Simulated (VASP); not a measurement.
Here is a VASP 6.6.1 calculation.

Contents of INCAR:

```
SYSTEM = SnO
PREC = Accurate ; ENCUT = 600
EDIFF = 1E-6 ; ISMEAR = 0
SIGMA = 0.01 ; LREAL = .FALSE.
LASPH = .TRUE. ; NELM = 120
ALGO = Normal ; ISIF = 2
LWAVE = .FALSE. ; LCHARG = .TRUE.
GGA = PS ; LELF = .TRUE.
LVHAR = .TRUE. ; NBANDS = 28
GGA_COMPAT = .FALSE.
```

File KPOINTS:

```
regular mesh
0
G
  4 2 3
  0 0 0
```

Contents of POSCAR:

```
SnO
1.0
    3.3550050000      0.0000000000      0.0000000000
    0.0000000000      5.6741040000      0.0000000000
    0.0000000000      0.0000000000      4.2219700000
Sn O
2 2
Direct
    0.0036984482      0.2352358452      0.5148513029
    0.4967573601      0.7655468039      0.0107116781
   -0.0000382962      0.8853405575      0.7293860809
    0.4966563173      0.1088523157      0.2497072356
```

Potentials or basis: VASP PAW PBE potentials, release 64 (Sn_d, O).

The run is started by

```console
$ cat potpaw_PBE.64/Sn_d/POTCAR potpaw_PBE.64/O/POTCAR > POTCAR
$ mpirun -np 1 vasp_std > vasp.out
```

Question: Predict the band gap on the k mesh.

Answer: 1.58 eV (least direct gap 2.55 eV).

Question: Predict the pressure.

Answer: -3.7 GPa.

Question: What does it give for the largest force?

Answer: 0.554 eV/Å.

Stress tensor (GPa, compression positive):
```
-3.69 -0.26 -0.17
-0.26 -4.30 -0.31
-0.17 -0.31 -3.04
```

Caveat: the k points lie up to 0.55 Å⁻¹ apart; the PAW data sets were made with another functional, which shifts forces and pressure a little; spin-orbit coupling is left out, which moves the levels of the heavy elements. A k mesh can miss the band edges.

A run of the PBEsol single point behind this (4 atoms in its input) took 39 s of wall time on one MPI rank of Intel Xeon 8481C. The host was shared, so the time is rough.
